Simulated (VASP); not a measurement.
# BeIn31O47 (a cell with a defect) in VASP: single point with PBE

Aim: the single point of BeIn31O47 (a cell with a defect) with PBE.

Program: VASP 6.6.1. These are calculated values, not measurements. Logs are shortened: lines on timing, memory, paths and dates and some standing lists are left out, and cuts for length are marked.

### 1 The cell of the first run

The cell holds a defect, 79 atoms: a = 10.289 Å, b = 10.289 Å, c = 10.289 Å, α = 90.00°, β = 90.00°, γ = 90.00°.

### 2 Single point, PBE

File INCAR:

```
SYSTEM = BeIn31O47
  PREC = Accurate
  ENCUT = 520
  EDIFF = 1E-6
  ISMEAR = -1
  SIGMA = 0.01
  LREAL = Auto
  LASPH = .True.
  NELM = 120
  ALGO = Normal
  ISIF = 2
  LWAVE = .False.
  LCHARG = .False.
  GGA = PE
  NBANDS = 388
  NELECT = 686.0
  GGA_COMPAT = .False.
```

File KPOINTS:

```
regular mesh
0
Gamma
  1 1 1
  0 0 0
```

File POSCAR:

```
BeIn31O47
1.0
   10.2885650300      0.0000000000      0.0000000000
    0.0000000000     10.2885650300      0.0000000000
    0.0000000000      0.0000000000     10.2885650300
In Be O
31 1 47
Direct
    0.0093603918      0.7360645511      0.5299029538
    0.5027128647      0.2527166804      0.0295841062
   -0.0187973735      0.2334309977      0.4752340084
    0.5030661696      0.7522229755      0.9632294660
    0.2558130305      0.7445906186      0.2518210258
    0.7440645005      0.2493257313      0.7508074233
    0.2439962223      0.2574036313      0.7474971464
    0.7526897072      0.7490274861      0.2502036963
    0.0329822477      0.5065245722      0.2505122913
    0.5329875434      0.0018647887      0.7447676112
    0.4701643024     -0.0034660810      0.2468643579
    0.9659230389      0.4999781782      0.7537934569
    0.0009218973      0.7517754884      0.0348279861
    0.4960898809      0.2543884392      0.5293802376
   -0.0012212587      0.2497635960      0.9675056697
    0.4953127074      0.7439786771      0.4632506075
    0.2493163033      0.0365970375      0.4992572808
    0.7500289863      0.5361841019     -0.0028742589
    0.0306343012     -0.0023992656      0.7500431768
    0.5393367281      0.5020498957      0.2467785345
    0.2502454903      0.7549346267      0.7498400387
    0.7514314171      0.2483506682      0.2474795069
    0.2567289989      0.2402975529      0.2358017851
    0.7504375953      0.7490658782      0.7480500903
    0.4592843595      0.5041339570      0.7466047965
    0.9688768036     -0.0021828117      0.2497156788
    0.2524686380      0.4702267990      0.0021031116
    0.7488594355      0.9567556769      0.5007399948
    0.2517691235      0.9655161795     -0.0033691773
    0.7504219468      0.4654791009      0.5011251797
    0.7505257514      0.0326652939     -0.0016157744
    0.2483310348      0.5443727073      0.5759370702
    0.3881539348      0.1591567916      0.3778836979
    0.8904076490      0.6560343430      0.8835462451
    0.6555050175      0.8842645183      0.8856048412
    0.3452934388      0.6220110367      0.8901806008
    0.8413889570      0.1072946516      0.3869438535
    0.1052904848      0.1530772266      0.6175197398
    0.6168613389      0.6569842325      0.1121226329
    0.3507043975      0.1156549039      0.1025693084
    0.8504096513      0.6133132251      0.6121040186
    0.3708390809      0.6466430431      0.6082640273
    0.8925392388      0.1548945840      0.1181239557
    0.1164444212      0.1279142423      0.3466958696
    0.6159895944      0.6103642230      0.8393364842
    0.3993229365      0.6226356135      0.3269229470
    0.8808393565      0.1101993326      0.8449893619
    0.3829974334      0.8931914191      0.8391999249
    0.8981315638      0.3819610401      0.3509362083
    0.3922293331      0.8477378502      0.1123745631
    0.8824224733      0.3423838008      0.6206437906
    0.1136126366      0.3912879967      0.8562102659
    0.6200998858      0.8870047449      0.3445075178
    0.1224008398      0.8903342666      0.1594682053
    0.6051541670      0.3895531581      0.6506308684
    0.1269125477      0.6112625990      0.4012625656
    0.6081101671      0.1546979579      0.8805112252
    0.1102128428      0.8470329900      0.8832621433
    0.6165793754      0.3439027687      0.3807863379
    0.3438598084      0.8877146593      0.3876405493
    0.8422867499      0.3820043892      0.8892613278
    0.3088326692      0.4009272418      0.6025545819
    0.8478063729      0.8835258341      0.1103816710
    0.1548377247      0.6206338767      0.1112493333
    0.6531784540      0.1155322435      0.6067456425
    0.1264119920      0.6022049705      0.6618820001
    0.6192615765      0.1103762280      0.1523309612
    0.3880272894      0.3491665737      0.8786452701
    0.9009710269      0.8368526587      0.3809698426
    0.1527867098      0.8814161133      0.6069949484
    0.6571382870      0.3830947259      0.1095576494
    0.1536481517      0.1195561282      0.8885941794
    0.6622803064      0.6152625737      0.3901954246
    0.3799176064      0.1209384396      0.6507988218
    0.8838967313      0.6096054194      0.1549513460
    0.3842136380      0.3883765120      0.1532467351
    0.8823852475      0.8851112836      0.6521552792
    0.1128875598      0.3488200725      0.1314263939
    0.6043536666      0.8391058398      0.6153789165
```

Potentials or basis: VASP PAW PBE potentials, release 64 (In_d, Be, O).

Launch:

```sh
$ cat potpaw_PBE.64/In_d/POTCAR potpaw_PBE.64/Be/POTCAR potpaw_PBE.64/O/POTCAR > POTCAR
$ mpirun -np 1 vasp_gam > vasp.out
```

OUTCAR:

```text
SYSTEM = BeIn31O47
   PREC = Accurate
   ENCUT = 520
   EDIFF = 1E-6
   ISMEAR = -1
   LREAL = Auto
   LASPH = .True.
   NELM = 120
   ISIF = 2
   GGA = PE
   NELECT = 686.0

 ion  position               nearest neighbor table
   1  0.009  0.736  0.530-  69 2.16  56 2.21  41 2.23  70 2.25  66 2.28  77 2.37  32 3.19  21 3.36
                            12 3.38  24 3.49  19 3.52  28 3.53   9 3.73   5 3.82  30 3.86   8 3.91
   2  0.503  0.253  0.030-  57 2.13  68 2.19  40 2.24  71 2.24  76 2.25  67 2.28  23 3.30  22 3.40
                            20 3.42  27 3.42  31 3.42  11 3.47   6 3.79  18 3.88  10 3.92  25 3.92
   3  0.981  0.233  0.475-  38 2.11  51 2.13  37 2.14  49 2.17  44 2.21  22 3.33  26 3.36  30 3.38
                            17 3.43   9 3.68  28 3.73   6 3.74  23 3.76  19 3.76   7 3.90  12 3.97
   4  0.503  0.752  0.963-  50 2.15  39 2.16  35 2.22  36 2.23  45 2.26  48 2.29  24 3.37  18 3.39
                            21 3.40  29 3.41  25 3.42  10 3.43  31 3.86  11 3.87  27 3.90  20 3.91
   5  0.256  0.745  0.252-  46 2.09  64 2.19  60 2.22  54 2.24  50 2.27  56 2.45  16 3.29   9 3.35
                            11 3.40  13 3.44  29 3.47  27 3.82   1 3.82  20 3.84   4 3.91  26 3.94
   6  0.744  0.249  0.751-  57 2.16  51 2.18  61 2.22  65 2.23  47 2.23  55 2.28  10 3.35  31 3.39
                            30 3.40  14 3.42  15 3.44  12 3.44   3 3.74   2 3.79  18 3.89  19 3.92
   7  0.244  0.257  0.747-  62 2.20  68 2.22  74 2.22  52 2.22  38 2.23  72 2.23  25 3.37  15 3.39
                            27 3.42  17 3.42  14 3.43  19 3.46  12 3.80   3 3.90   2 3.94  29 3.95
   8  0.753  0.749  0.250-  53 2.19  73 2.20  75 2.20  39 2.21  63 2.22  69 2.23  28 3.35  20 3.36
                            13 3.38  26 3.39  18 3.40  16 3.44   9 3.81  11 3.86  30 3.90  31 3.90
   9  0.033  0.507  0.251-  75 2.11  56 2.12  49 2.15  78 2.19  64 2.24   5 3.35  13 3.38  27 3.43
[... 30 lines left out ...]
                             4 3.37  12 3.39  10 3.43   1 3.49  19 3.85  30 3.87  31 3.89  25 3.91
  25  0.459  0.504  0.747-  55 2.15  45 2.17  68 2.22  42 2.24  36 2.24  62 2.39  32 2.82  21 3.36
                             7 3.37  27 3.40   4 3.42  14 3.43  16 3.84  24 3.91   2 3.92   6 3.93
  26  0.969  0.998  0.250-  54 2.14  37 2.23  63 2.23  69 2.25  43 2.25  44 2.26   3 3.36  13 3.38
                             8 3.39  22 3.41  31 3.44  28 3.46  23 3.87  17 3.88  15 3.90  29 3.92
  27  0.252  0.470  0.002-  64 2.16  36 2.16  52 2.23  76 2.23  68 2.26  78 2.32  23 3.37  25 3.40
                             7 3.42   2 3.42   9 3.43  15 3.48   5 3.82  20 3.89  13 3.90   4 3.90
  28  0.749  0.957  0.501-  37 2.16  65 2.20  53 2.20  77 2.20  79 2.25  69 2.34  24 3.32   8 3.35
                            10 3.38  16 3.43  26 3.46   1 3.53   3 3.73  19 3.89  11 3.90   6 3.96
  29  0.252  0.966  0.997-  40 2.15  72 2.18  58 2.23  50 2.23  48 2.24  54 2.28  21 3.34   4 3.41
                            13 3.41  19 3.42  11 3.43   5 3.47  23 3.75  10 3.90  26 3.92  15 3.93
  30  0.750  0.465  0.501-  73 2.12  41 2.16  51 2.23  59 2.23  55 2.28  49 2.33   3 3.38   6 3.40
                            14 3.41  20 3.42  12 3.44  22 3.44   1 3.86  24 3.87   8 3.90  16 3.91
  31  0.751  0.033  0.998-  35 2.15  63 2.16  47 2.22  67 2.23  57 2.28  43 2.29   6 3.39  22 3.39
                            15 3.41   2 3.42  26 3.44  10 3.45   4 3.86  19 3.87  11 3.87  13 3.89
  32  0.248  0.544  0.576-  62 1.62  66 1.65  42 1.68  21 2.81  25 2.82   1 3.19
  33  0.388  0.159  0.378-  14 2.15  23 2.16  17 2.28  11 2.31
  34  0.890  0.656  0.884-  13 2.16  24 2.22  12 2.23  18 2.23
  35  0.656  0.884  0.886-  31 2.15  24 2.21   4 2.22  10 2.27
  36  0.345  0.622  0.890-  27 2.16  21 2.22   4 2.23  25 2.24
  37  0.841  0.107  0.387-   3 2.14  28 2.16  26 2.23  22 2.24
  38  0.105  0.153  0.618-   3 2.11   7 2.23  19 2.24  17 2.26
  39  0.617  0.657  0.112-   4 2.16  18 2.20   8 2.21  20 2.26
  40  0.351  0.116  0.103-  23 2.11  29 2.15   2 2.24  11 2.28
  41  0.850  0.613  0.612-  30 2.16  12 2.21  24 2.23   1 2.23
  42  0.371  0.647  0.608-  32 1.68  16 2.21  21 2.21  25 2.24
  43  0.893  0.155  0.118-  15 2.13  22 2.19  26 2.25  31 2.29
  44  0.116  0.128  0.347-  23 2.17   3 2.21  26 2.26  17 2.28
  45  0.616  0.610  0.839-  25 2.17  24 2.20   4 2.26  18 2.26
  46  0.399  0.623  0.327-  20 2.07   5 2.09  16 2.12
  47  0.881  0.110  0.845-  19 2.16  31 2.22   6 2.23  15 2.26
  48  0.383  0.893  0.839-  10 2.14  21 2.18  29 2.24   4 2.29
  49  0.898  0.382  0.351-   9 2.15   3 2.17  22 2.30  30 2.33
  50  0.392  0.848  0.112-   4 2.15  11 2.21  29 2.23   5 2.27
  51  0.882  0.342  0.621-   3 2.13   6 2.18  30 2.23  12 2.29
  52  0.114  0.391  0.856-  12 2.16  15 2.20   7 2.22  27 2.23
  53  0.620  0.887  0.345-  11 2.16   8 2.19  28 2.20  16 2.30
  54  0.122  0.890  0.159-  26 2.14   5 2.24  29 2.28  13 2.29
[... 283 lines left out ...]
   ISTART =      0    job   : 0-new  1-cont  2-samecut
   ICHARG =      2    charge: 1-file 2-atom 10-const
   ISPIN  =      1    spin polarized calculation?
   LNONCOLLINEAR =      F non collinear calculations
   LSORBIT =      F    spin-orbit coupling
   LASPH  =      T    aspherical Exc in radial PAW
   ENCUT  =  520.0 eV  38.22 Ry    6.18 a.u.  19.13 19.13 19.13*2*pi/ulx,y,z
   NELM   =    120;   NELMIN=  2; NELMDL= -5     # of ELM steps
   EDIFF  = 0.1E-05   stopping-criterion for ELM
   LREAL  =      T    real-space projection
   EDIFFG = 0.1E-04   stopping-criterion for IOM
   NSW    =      0    number of steps for IOM
   IBRION =     -1    ionic relax: 0-MD 1-quasi-New 2-CG
   NFREE  =      0    steps in history (QN), initial steepest desc. (CG)
   ISIF   =      2    stress and relaxation
   ISYM   =      2    0-nonsym 1-usesym 2-fastsym
   POTIM  = 0.5000    time-step for ionic-motion
   TEBEG  =    0.0;   TEEND  =   0.0 temperature during run
   PSTRESS=    0.0 pullay stress
   NELECT =     686.0000    total number of electrons
   NUPDOWN=      -1.0000    fix difference up-down
   EMIN   =  10.00;   EMAX   =-10.00  energy-range for DOS
   EFERMI =   0.00;   METHOD = LEGACY
   ISMEAR =    -1;   SIGMA  =   0.01  broadening in eV -4-tet -1-fermi 0-gaus
   EFERMI_NEDOS =   21; number of points for ismear=-14 and -15
   IALGO  =     38    algorithm
   IMIX   =      4    mixing-type and parameters
     AMIX     =   0.40;   BMIX     =  1.00
     AMIX_MAG =   1.60;   BMIX_MAG =  1.00
  volume/ion in A,a.u.               =      13.79        93.03
  Fermi-wavevector in a.u.,A,eV,Ry     =   1.403335  2.651919 26.794626  1.969349
  Thomas-Fermi vector in A             =   2.526007
   LORBIT       =      0    0 simple, 1 ext, 2 COOP (PROOUT), +10 PAW based schemes
   GGA     = PE    functional components
   LHFCALC =     F    Hartree Fock is set to
   AEXX    =    0.0000 exact exchange contribution
   IVDW    =     0    specifies the selected vdW correction
   LEPSILON=     F    determine dielectric tensor
   LRPA    =     F    only Hartree local field effects (RPA)
 non-spin polarized calculation
  energy-cutoff  :      520.00
  volume of cell :     1089.09
 maximum number of plane-waves:     14640
 NGX is ok and might be reduce to    80
   NGX = 39   NGY = 39   NGZ = 39

 number of electron     685.9999961 magnetization

 Free energy of the ion-electron system (eV)
  ---------------------------------------------------
  ext. energy  EPLUGINS =         0.00000000
  ---------------------------------------------------
  free energy    TOTEN  =      -445.33263683 eV

  energy without entropy =     -445.33263683  energy(sigma->0) =     -445.33263683

 E-fermi :   5.2109     XC(G=0): -10.6018

 val. band max:        4.9290304344   @ k =   0.0000   0.0000   0.0000
 cond. band min:       5.5739458548   @ k =   0.0000   0.0000   0.0000
 fundamental gap:      0.6449154204
 Fermi energy:         5.2109392540

 k-point     1 :       0.0000    0.0000    0.0000
  band No.  band energies     occupation
      1     -12.7969      2.00000
      2     -12.4895      2.00000
      3     -12.4374      2.00000
      4     -12.4307      2.00000
      5     -12.3820      2.00000
      6     -12.3501      2.00000
[... 347 lines left out ...]
    354       9.7382      0.00000
    355       9.8306      0.00000
 [bands above 355 left out]

------------------------ aborting loop because EDIFF is reached ----------------------------------------

  FORCE on cell =-STRESS in cart. coord.  units (eV):
  Direction    XX          YY          ZZ          XY          YZ          ZX
  --------------------------------------------------------------------------------------
  -------------------------------------------------------------------------------------
  Total      -15.3927164    -15.1384543    -12.6388448      1.5689834      0.9993418     -4.1272585
  in kB      -22.6444319    -22.2703835    -18.5931744      2.3081526      1.4701452     -6.0716654
  external PRESSURE =     -21.1693299 kB  Pullay stress =       0.0000000 kB

 VOLUME and BASIS-vectors are now :
 -----------------------------------------------------------------------------
  energy-cutoff  :      520.00
  volume of cell :     1089.09
      direct lattice vectors                 reciprocal lattice vectors
    10.288565030  0.000000000  0.000000000     0.097195284  0.000000000  0.000000000
     0.000000000 10.288565030  0.000000000     0.000000000  0.097195284  0.000000000
     0.000000000  0.000000000 10.288565030     0.000000000  0.000000000  0.097195284

 POSITION                                       TOTAL-FORCE (eV/Angst)
 -----------------------------------------------------------------------------------
      0.09630      7.57305      5.45194        -0.001547      0.043655     -0.031112
      5.17219      2.60009      0.30438        -0.005782     -0.026267      0.001430
     10.09517      2.40167      4.88948         0.007169     -0.022976      0.004686
      5.17583      7.73930      9.91025        -0.026438      0.002938      0.026145
      2.63195      7.66077      2.59088        -0.108642     -0.055494      0.100978
      7.65536      2.56520      7.72473        -0.001774     -0.006447      0.009001
[... 71 lines left out ...]
      1.16145      3.58886      1.35219        -0.013361     -0.002798      0.008376
      6.21793      8.63319      6.33137        -0.010716     -0.017219     -0.001484
 -----------------------------------------------------------------------------------
    total drift:                               -0.031740      0.022968     -0.021025

  FREE ENERGIE OF THE ION-ELECTRON SYSTEM (eV)
  ---------------------------------------------------
  free  energy   TOTEN  =      -445.3326368256 eV

  energy  without entropy=     -445.3326368256  energy(sigma->0) =     -445.33263683
```

Wall time 15 min (1 thread of AMD EPYC 7R43 (Zen 3), shared host); peak memory 0.98 GiB.

What came out:

- Free energy: -445.3326 eV
- Largest force: 0.429 eV/Å

Forces on the atoms (eV/Å):
```
In  -0.002  0.044 -0.031
In  -0.006 -0.026  0.001
In   0.007 -0.023  0.005
In  -0.026  0.003  0.026
In  -0.109 -0.055  0.101
In  -0.002 -0.006  0.009
In   0.004 -0.022 -0.007
In  -0.034  0.008 -0.013
In  -0.024  0.032 -0.037
In   0.004 -0.013  0.004
In  -0.016 -0.030 -0.013
In   0.007 -0.004 -0.008
In  -0.004 -0.004  0.007
In   0.010 -0.015 -0.005
In  -0.005  0.000  0.006
In   0.007 -0.006 -0.010
In   0.003 -0.009 -0.001
In  -0.002  0.002  0.002
In   0.004 -0.009  0.009
In   0.015 -0.005  0.005
In  -0.009 -0.005  0.020
In   0.020 -0.005  0.009
In  -0.017  0.002  0.008
In  -0.010 -0.003  0.000
In   0.024 -0.016  0.010
In  -0.010  0.003 -0.003
In   0.004  0.016  0.006
In  -0.011 -0.013 -0.009
In  -0.002 -0.037  0.035
In   0.024 -0.004  0.002
In  -0.012 -0.003 -0.002
Be   0.131  0.046  0.114
O    0.005 -0.001 -0.002
O    0.009  0.004 -0.019
O   -0.004 -0.006 -0.004
O    0.004  0.003 -0.008
O   -0.036  0.007 -0.008
O    0.012  0.001  0.008
O   -0.022  0.005 -0.001
O    0.005 -0.029 -0.016
O    0.024  0.008 -0.016
O    0.028  0.006  0.019
O    0.011  0.006  0.005
O   -0.007 -0.016  0.005
O    0.022 -0.007  0.004
O   -0.004 -0.053  0.030
O    0.000 -0.005 -0.002
O   -0.002  0.005  0.009
O    0.038  0.021  0.005
O   -0.048 -0.048  0.041
O    0.022  0.001  0.013
O    0.010 -0.004 -0.008
O   -0.011  0.000 -0.006
O   -0.012 -0.016  0.017
O    0.022 -0.008  0.004
O    0.008  0.385 -0.189
O   -0.002 -0.009 -0.008
O   -0.015 -0.003 -0.002
O    0.008 -0.002 -0.004
O   -0.006 -0.005  0.031
O   -0.004 -0.012  0.005
O    0.026  0.008 -0.015
O   -0.016 -0.003 -0.020
O   -0.011 -0.011 -0.064
O    0.004 -0.001 -0.018
O    0.035 -0.046 -0.038
O   -0.007 -0.010 -0.002
O    0.006 -0.020  0.011
O   -0.055  0.045 -0.005
O   -0.003  0.001  0.006
O    0.012 -0.004 -0.002
O    0.003 -0.012  0.012
O    0.016  0.004  0.002
O   -0.001 -0.001  0.015
O   -0.035  0.004 -0.024
O    0.006 -0.001  0.007
O    0.025 -0.003 -0.014
O   -0.013 -0.003  0.008
O   -0.011 -0.017 -0.001
```

Levels at points of the mesh, in eV from the Fermi level:
```tsv
k point	band 339	band 340	band 341	band 342	band 343	band 344	band 345	band 346	band 347	band 348
(0.00, 0.00, 0.00)	-0.56	-0.53	-0.47	-0.44	-0.28	0.36	2.87	3.23	3.25	3.29
```

Caveat: the k points lie up to 0.61 Å⁻¹ apart; the cell carries a net charge on a neutralising background, which shifts energy and pressure; the cell is charged against a uniform background, so pressure and absolute levels hang on convention; spin-orbit coupling is left out, which moves the levels of the heavy elements.
